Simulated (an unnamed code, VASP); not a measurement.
**WS2 in VASP and in the unnamed code**

```
S W
1.0
     3.12385    0.00000    0.00000
    -1.56192    2.70533    0.00000
     0.00000    0.00000   24.54000
S W
2 1
Direct
  0.66667 0.33333 0.31355
  0.66667 0.33333 0.44149
  0.33333 0.66667 0.37764
```

Alike in both runs: task single point; functional PBEsol; dispersion D3(BJ); k mesh 12 × 12 × 1; occupations gaussian, width 0.04 eV; no spin polarisation.

```csv
,VASP,unnamed code
version,VASP 6.6.1,unnamed code
potentials or method,"VASP PAW PBE potentials, release 64 (S, W_sv), cutoff 400 eV","scalar-relativistic, plane waves, PAW"
valence electrons in the cell,26,26
```

The unnamed code gave:

```
gap on the k mesh at the Fermi level (eV) : 2.00
least direct gap on the mesh (eV)         : 2.03
rms of the force components (eV/Å)        : 0.047
```

Problem. Which values does VASP return?

Solution. gap on the k mesh at the Fermi level (eV): 2.00; least direct gap on the mesh (eV): 2.03; rms of the force components (eV/Å): 0.054.

VASP's potentials were made for PBE, not for PBEsol, and the unnamed code warns of the same on its side.

Spin-orbit coupling is off throughout.

How long it took:

- unnamed code: 5.6 s of wall time on 2 threads of an AMD EPYC 7R43 (Zen 3), started by `dft run input.yaml --threads 2 --pin off --max-ram 5120MiB --backend cpu --events-out ev --progress --plain --runs-dir out`.

Each time is that of a single run on a host shared with other jobs, which can slow it. A run may also have computed things that aren't shown. The unnamed code was a development build.
